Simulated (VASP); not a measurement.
# Zr (Pm-3m) in VASP: relaxation of cell and atoms with RPBE

Aim: the relaxation of cell and atoms of Zr with RPBE.

Program: VASP 6.6.1. These are calculated values, not measurements. Logs are shortened: lines on timing, memory, paths and dates and some standing lists are left out, and cuts for length are marked.

### Step 1. The cell of the first run

The structure is cubic, space group Pm-3m (No. 221). The conventional cell has a = 2.930 Å, b = 2.930 Å, c = 2.930 Å, α = 90.00°, β = 90.00°, γ = 90.00°. Zr (site symmetry m-3m) has 6 Zr at 2.93 Å within 3.9 Å.

This isn't the form of Zr at room conditions, which is hcp.

### Step 2. Relaxation of cell and atoms, RPBE

Contents of INCAR:

```
SYSTEM = Zr
PREC = Accurate ; ENCUT = 500
EDIFF = 1E-7 ; ISMEAR = -1
SIGMA = 0.1 ; LREAL = .False.
LASPH = .True. ; NELM = 120
ALGO = Normal ; ISIF = 3
LWAVE = .False. ; LCHARG = .False.
GGA = RP ; IBRION = 2
NSW = 80 ; EDIFFG = -0.01
GGA_COMPAT = .False. ; NELMIN = 4
```

Contents of KPOINTS:

```
regular mesh
0
Gamma
  11 11 11
  0 0 0
```

Contents of POSCAR:

```
Zr
1.0
    2.9295905682      0.0000000000      0.0000000000
    0.0000000000      2.9295905682      0.0000000000
    0.0000000000      0.0000000000      2.9295905682
Zr
1
Direct
    0.0000000000      0.0000000000      0.0000000000
```

Potentials or basis: VASP PAW PBE potentials, release 64 (Zr_sv).

Run with:

```
> cat potpaw_PBE.64/Zr_sv/POTCAR > POTCAR
> mpirun -np 1 vasp_std > vasp.out
```

OUTCAR:

```text
SYSTEM = Zr
   PREC = Accurate
   ENCUT = 500
   EDIFF = 1E-7
   ISMEAR = -1
   LREAL = .False.
   LASPH = .True.
   NELM = 120
   ISIF = 3
   GGA = RP
   IBRION = 2
   NSW = 80
   EDIFFG = -0.01
   NELMIN = 4

 ion  position               nearest neighbor table
   1  0.000  0.000  0.000-

  LATTYP: Found a simple cubic cell.
 ALAT       =     2.9295905682

  Lattice vectors:

 A1 = (   2.9295905682,   0.0000000000,   0.0000000000)
 A2 = (   0.0000000000,   2.9295905682,   0.0000000000)
 A3 = (   0.0000000000,   0.0000000000,   2.9295905682)

Analysis of symmetry for initial positions (statically):
=====================================================================
 Subroutine PRICEL returns:
 Original cell was already a primitive cell.

 Routine SETGRP: Setting up the symmetry group for a
 simple cubic supercell.

 Subroutine GETGRP returns: Found 48 space group operations
 (whereof 48 operations were pure point group operations)
 out of a pool of 48 trial point group operations.

The static configuration has the point symmetry O_h .

Analysis of symmetry for dynamics (positions and initial velocities):
=====================================================================
 Subroutine PRICEL returns:
 Original cell was already a primitive cell.

 Routine SETGRP: Setting up the symmetry group for a
 simple cubic supercell.

 Subroutine GETGRP returns: Found 48 space group operations
 (whereof 48 operations were pure point group operations)
 out of a pool of 48 trial point group operations.

The dynamic configuration has the point symmetry O_h .

 Subroutine INISYM returns: Found 48 space group operations
 (whereof 48 operations are pure point group operations),
 and found     1 'primitive' translations

----------------------------------------------------------------------------------------

                                     Primitive cell

  volume of cell :      25.1432

  direct lattice vectors                    reciprocal lattice vectors
     2.929590568  0.000000000  0.000000000     0.341344627  0.000000000  0.000000000
     0.000000000  2.929590568  0.000000000     0.000000000  0.341344627  0.000000000
     0.000000000  0.000000000  2.929590568     0.000000000  0.000000000  0.341344627

  length of vectors
     2.929590568  2.929590568  2.929590568     0.341344627  0.341344627  0.341344627

  position of ions in fractional coordinates (direct lattice)
     0.000000000  0.000000000  0.000000000

  ion indices of the primitive-cell ions
   primitive index   ion index
                 1           1

----------------------------------------------------------------------------------------

 KPOINTS: regular mesh

Automatic generation of k-mesh.
 Grid dimensions read from file:
 generate k-points for:   11   11   11

 Generating k-lattice:

  Cartesian coordinates                     Fractional coordinates (reciprocal lattice)
     0.031031330  0.000000000  0.000000000     0.090909091  0.000000000  0.000000000
     0.000000000  0.031031330  0.000000000     0.000000000  0.090909091  0.000000000
     0.000000000  0.000000000  0.031031330     0.000000000  0.000000000  0.090909091

  Length of vectors
     0.031031330  0.031031330  0.031031330

  Shift w.r.t. Gamma in fractional coordinates (k-lattice)
     0.000000000  0.000000000  0.000000000

 Subroutine IBZKPT returns following result:
 ===========================================

 Found     56 irreducible k-points:

 Following reciprocal coordinates:
            Coordinates               Weight
  0.000000  0.000000  0.000000      1.000000
  0.090909  0.000000  0.000000      6.000000
  0.181818  0.000000  0.000000      6.000000
  0.272727  0.000000  0.000000      6.000000
  0.363636  0.000000  0.000000      6.000000
  0.454545  0.000000  0.000000      6.000000
[... 16 lines left out ...]
  0.181818  0.090909  0.090909     24.000000
  0.272727  0.090909  0.090909     24.000000
 [... further k-points ...]
   k-points           NKPTS =     56   k-points in BZ     NKDIM =     56   number of bands    NBANDS=     10
   number of dos      NEDOS =    301   number of ions     NIONS =      1
   total plane-waves  NPLWV =  13824
   dimension x,y,z NGX =    24 NGY =   24 NGZ =   24
   dimension x,y,z NGXF=    48 NGYF=   48 NGZF=   48
   ions per type =               1
   NGX,Y,Z   is equivalent  to a cutoff of  13.62, 13.62, 13.62 a.u.
   NGXF,Y,Z  is equivalent  to a cutoff of  27.24, 27.24, 27.24 a.u.
 SYSTEM =  Zr
   PREC   = accura    normal or accurate (medium, high low for compatibility)
   ISTART =      0    job   : 0-new  1-cont  2-samecut
   ICHARG =      2    charge: 1-file 2-atom 10-const
   ISPIN  =      1    spin polarized calculation?
   LNONCOLLINEAR =      F non collinear calculations
   LSORBIT =      F    spin-orbit coupling
   LASPH  =      T    aspherical Exc in radial PAW
   ENCUT  =  500.0 eV  36.75 Ry    6.06 a.u.   5.34  5.34  5.34*2*pi/ulx,y,z
   NELM   =    120;   NELMIN=  4; NELMDL= -5     # of ELM steps
   EDIFF  = 0.1E-06   stopping-criterion for ELM
   LREAL  =      F    real-space projection
   EDIFFG = -.1E-01   stopping-criterion for IOM
   NSW    =     80    number of steps for IOM
   IBRION =      2    ionic relax: 0-MD 1-quasi-New 2-CG
   NFREE  =      1    steps in history (QN), initial steepest desc. (CG)
   ISIF   =      3    stress and relaxation
   ISYM   =      2    0-nonsym 1-usesym 2-fastsym
   POTIM  = 0.5000    time-step for ionic-motion
   TEBEG  =    0.0;   TEEND  =   0.0 temperature during run
   PSTRESS=    0.0 pullay stress
   NELECT =      12.0000    total number of electrons
   NUPDOWN=      -1.0000    fix difference up-down
   EMIN   =  10.00;   EMAX   =-10.00  energy-range for DOS
   EFERMI =   0.00;   METHOD = LEGACY
   ISMEAR =    -1;   SIGMA  =   0.10  broadening in eV -4-tet -1-fermi 0-gaus
   EFERMI_NEDOS =   21; number of points for ismear=-14 and -15
   IALGO  =     38    algorithm
   IMIX   =      4    mixing-type and parameters
     AMIX     =   0.40;   BMIX     =  1.00
     AMIX_MAG =   1.60;   BMIX_MAG =  1.00
  volume/ion in A,a.u.               =      25.14       169.67
  Fermi-wavevector in a.u.,A,eV,Ry     =   1.279367  2.417652 22.269726  1.636779
  Thomas-Fermi vector in A             =   2.411856
   LORBIT       =      0    0 simple, 1 ext, 2 COOP (PROOUT), +10 PAW based schemes
   GGA     = RP    functional components
   LHFCALC =     F    Hartree Fock is set to
   AEXX    =    0.0000 exact exchange contribution
   IVDW    =     0    specifies the selected vdW correction
   LEPSILON=     F    determine dielectric tensor
   LRPA    =     F    only Hartree local field effects (RPA)
 conjugate gradient relaxation of ions
 non-spin polarized calculation
  energy-cutoff  :      500.00
  volume of cell :       25.14
 maximum number of plane-waves:       657
 NGX is ok and might be reduce to    24

--------------------------------------- Ionic step        1  -------------------------------------------

 number of electron      12.0000000 magnetization

 Free energy of the ion-electron system (eV)
  ---------------------------------------------------
  ext. energy  EPLUGINS =         0.00000000
  ---------------------------------------------------
  free energy    TOTEN  =        -7.23665437 eV

  energy without entropy =       -7.17832157  energy(sigma->0) =       -7.20748797

------------------------ aborting loop because EDIFF is reached ----------------------------------------

  FORCE on cell =-STRESS in cart. coord.  units (eV):
  Direction    XX          YY          ZZ          XY          YZ          ZX
  --------------------------------------------------------------------------------------
  -------------------------------------------------------------------------------------
  Total        0.1311664      0.1311664      0.1311664      0.0000000      0.0000000     -0.0000000
  in kB        8.3581917      8.3581917      8.3581917      0.0000000      0.0000000     -0.0000000
  external PRESSURE =       8.3581917 kB  Pullay stress =       0.0000000 kB

 VOLUME and BASIS-vectors are now :
 -----------------------------------------------------------------------------
  energy-cutoff  :      500.00
  volume of cell :       25.14
      direct lattice vectors                 reciprocal lattice vectors
     2.929590568  0.000000000  0.000000000     0.341344627  0.000000000  0.000000000
     0.000000000  2.929590568  0.000000000     0.000000000  0.341344627  0.000000000
     0.000000000  0.000000000  2.929590568     0.000000000  0.000000000  0.341344627
[... 36 lines left out ...]
 POSITION                                       TOTAL-FORCE (eV/Angst)
 -----------------------------------------------------------------------------------
      0.00000      0.00000      0.00000         0.000000      0.000000      0.000000
 -----------------------------------------------------------------------------------
    total drift:                                0.000000      0.000000      0.000000

  FREE ENERGIE OF THE ION-ELECTRON SYSTEM (eV)
  ---------------------------------------------------
  free  energy   TOTEN  =        -7.2373485053 eV

  energy  without entropy=       -7.1771109080  energy(sigma->0) =       -7.20722971

--------------------------------------- Ionic step        3  -------------------------------------------

 number of electron      12.0000001 magnetization

 Free energy of the ion-electron system (eV)
  ---------------------------------------------------
  ext. energy  EPLUGINS =         0.00000000
  ---------------------------------------------------
  free energy    TOTEN  =        -7.23751277 eV

  energy without entropy =       -7.17786505  energy(sigma->0) =       -7.20768891

 E-fermi :   7.7916     XC(G=0): -10.5051

 val. band max:        7.7528907601   @ k =   0.4545   0.0909   0.0000
 cond. band min:       7.8004119090   @ k =   0.2727   0.0909   0.0909
 fundamental gap:      0.0475211489
 Fermi energy:         7.7916275005

 k-point     1 :       0.0000    0.0000    0.0000
  band No.  band energies     occupation
      1     -40.9320      2.00000
      2     -18.4102      2.00000
      3     -18.4102      2.00000
      4     -18.4102      2.00000
      5       2.8114      2.00000
      6       6.1873      2.00000
      7       6.1873      2.00000
      8      13.1539      0.00000
      9      13.1539      0.00000
     10      13.1539      0.00000

 k-point     2 :       0.0909    0.0000    0.0000
  band No.  band energies     occupation
      1     -40.9222      2.00000
      2     -18.5031      2.00000
      3     -18.4024      2.00000
      4     -18.4024      2.00000
      5       3.0107      2.00000
      6       6.2439      2.00000
      7       6.3917      2.00000
      8      12.8176      0.00000
      9      12.8176      0.00000
     10      13.1766      0.00000
[... 274 lines left out ...]
 k-point    24 :       0.2727    0.0909    0.0909
  band No.  band energies     occupation
      1     -40.8412      2.00000
      2     -19.0314      2.00000
      3     -18.4397      2.00000
      4     -18.4309      2.00000
      5       4.6499      2.00000
      6       6.9569      1.99953
      7       7.8004      0.95611
      8      10.8854      0.00000
      9      11.0601      0.00000
     10      12.7090      0.00000

 [... further k-points ...]

------------------------ aborting loop because EDIFF is reached ----------------------------------------

  FORCE on cell =-STRESS in cart. coord.  units (eV):
  Direction    XX          YY          ZZ          XY          YZ          ZX
  --------------------------------------------------------------------------------------
  -------------------------------------------------------------------------------------
  Total        0.0002079      0.0002079      0.0002079      0.0000000     -0.0000000      0.0000000
  in kB        0.0130770      0.0130770      0.0130770      0.0000000     -0.0000000      0.0000000
  external PRESSURE =       0.0130770 kB  Pullay stress =       0.0000000 kB

 VOLUME and BASIS-vectors are now :
 -----------------------------------------------------------------------------
  energy-cutoff  :      500.00
  volume of cell :       25.48
      direct lattice vectors                 reciprocal lattice vectors
     2.942451303  0.000000000 -0.000000000     0.339852693 -0.000000000  0.000000000
     0.000000000  2.942451303  0.000000000    -0.000000000  0.339852693 -0.000000000
    -0.000000000  0.000000000  2.942451303     0.000000000 -0.000000000  0.339852693

 POSITION                                       TOTAL-FORCE (eV/Angst)
 -----------------------------------------------------------------------------------
      0.00000      0.00000      0.00000         0.000000     -0.000000      0.000000
 -----------------------------------------------------------------------------------
    total drift:                               -0.000000      0.000000      0.000000

  FREE ENERGIE OF THE ION-ELECTRON SYSTEM (eV)
  ---------------------------------------------------
  free  energy   TOTEN  =        -7.2375127727 eV

  energy  without entropy=       -7.1778650545  energy(sigma->0) =       -7.20768891

 reached required accuracy - stopping structural energy minimisation
```

Wall time 22 s (1 thread of Intel Xeon 8481C, shared host); peak memory 0.14 GiB.

What came out:

* Free energy: -7.2375 eV
* Relaxed volume: 25.48 Å³/atom
* Relaxed cell: a = 2.942 Å, b = 2.942 Å, c = 2.942 Å, α = 90.00°, β = 90.00°, γ = 90.00°
* Space group after relaxing (to 0.1 Å): Pm-3m (No. 221)
* Energy gained by relaxing: 0.9 meV/atom
* Ionic steps: 3
* Pressure after relaxing: 0.0 GPa
* Band gap on the k mesh: zero (bands 6 and 7 overlap by 2.33 eV)

The path:
```tsv
step	energy change (eV)	largest force (eV/Å)	pressure (GPa)	volume (Å³)
1	0.0000	0.0000	0.84	25.14
2	-0.0007	0.0000	-0.35	25.62
3	-0.0009	0.0000	0.00	25.48
```

Final structure:
```
Zr
1.0
     2.94245    0.00000    0.00000
     0.00000    2.94245    0.00000
     0.00000    0.00000    2.94245
Zr
1
Cartesian
  0.0000 0.0000 0.0000
```

Caveat: the PAW data sets were made with another functional, which shifts forces and pressure a little.

The gap in the log of VASP goes by the Fermi energy; the results here count the filled bands.